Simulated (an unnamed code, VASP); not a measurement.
LaScP2: VASP beside the unnamed code

The input INCAR:

```
PREC = Accurate
ENCUT = 520
EDIFF = 1E-6
ISMEAR = -1
SIGMA = 0.02
LREAL = False
LASPH = True
NELM = 100
ALGO = Normal
ISIF = 2
LWAVE = False
LCHARG = True
GGA = PE
LELF = True
LVHAR = True
NBANDS = 24
```

The input KPOINTS:

```
Automatic mesh
0
Gamma
  5 5 5
```

File POSCAR:

```
LaScP2
1.0
    2.0197128741      1.1660817715      6.5536691555
   -2.0197128741      1.1660817715      6.5536691555
    0.0000000000     -2.3321635431      6.5536691555
Sc La P
1 1 2
Direct
    1.0000000000      0.0000000000      0.0000000000
    0.5000000000      0.5000000000      0.5000000000
    0.2598098302      0.2598098302      0.2598098302
    0.7401901698      0.7401901698      0.7401901698
```

Input for the unnamed code:

```yaml
crystal:
  lattice:
    - [2.0197128741, 1.1660817715, 6.5536691555]
    - [-2.0197128741, 1.1660817715, 6.5536691555]
    - [0.0, -2.3321635431, 6.5536691555]
  atoms:
    - { symbol: Sc, position: [1.0, 0.0, 0.0] }
    - { symbol: La, position: [0.5, 0.5, 0.5] }
    - { symbol: P, position: [0.2598098302, 0.2598098302, 0.2598098302] }
    - { symbol: P, position: [0.7401901698, 0.7401901698, 0.7401901698] }
kpoints:
  mp_grid: { grid: [5, 5, 5] }
hamiltonian:
  xc: pbe
scf:
  occupations: { method: fermi_dirac, width: 0.02 }
  n_extra_bands: 5
output:
  forces: true
  stress: true
  eigenvalues: true
```

Alike in both runs: task single point; functional PBE; k mesh 5 × 5 × 5; occupations fermi-dirac, width 0.02 eV; no spin polarisation.

|  | VASP | unnamed code |
| --- | --- | --- |
| version | VASP 6.6.1 | unnamed code |
| potentials or method | VASP PAW PBE potentials, release 64 (Sc_sv, La, P) | plane waves |
| plane-wave cutoff (eV) | 520 | 420 |
| valence electrons in the cell | 32 | 32 |

|  | VASP | unnamed code | unnamed code less VASP |
| --- | --- | --- | --- |
| pressure (GPa) | -0.7 | -0.6 | +0.03 |
| traceless stress, the component that is largest in VASP (GPa) | -0.06 | -0.05 | +0.011 |
| rms of the force components (eV/Å) | 0.005 | 0.012 | +0.0077 |

Atom by atom the forces differ by 0.008 eV/Å (rms over components). With one functional, cell and mesh, what is left measures potentials, basis and numerics.

The k mesh is coarse, so the values compare programs but aren't converged. Spin-orbit coupling is off throughout.

Run times:

|  | VASP | unnamed code |
| --- | --- | --- |
| wall time | not given | 1.2 s |
| run on | 1 core | 4 threads |
| processor | Intel Xeon 6975P-C (Granite Rapids) | not recorded |
| launch command | `mpirun -np 1 vasp_std > vasp.out` | `dft run input.yaml --threads 4 --pin off --max-ram 3686MiB --backend cpu --events-out ev --progress --plain --runs-dir out` |

Each time is that of a single run on a shared host, so it is rough. A time includes anything else that the run computed. The unnamed code was a development build. These times show the scale of the cost.
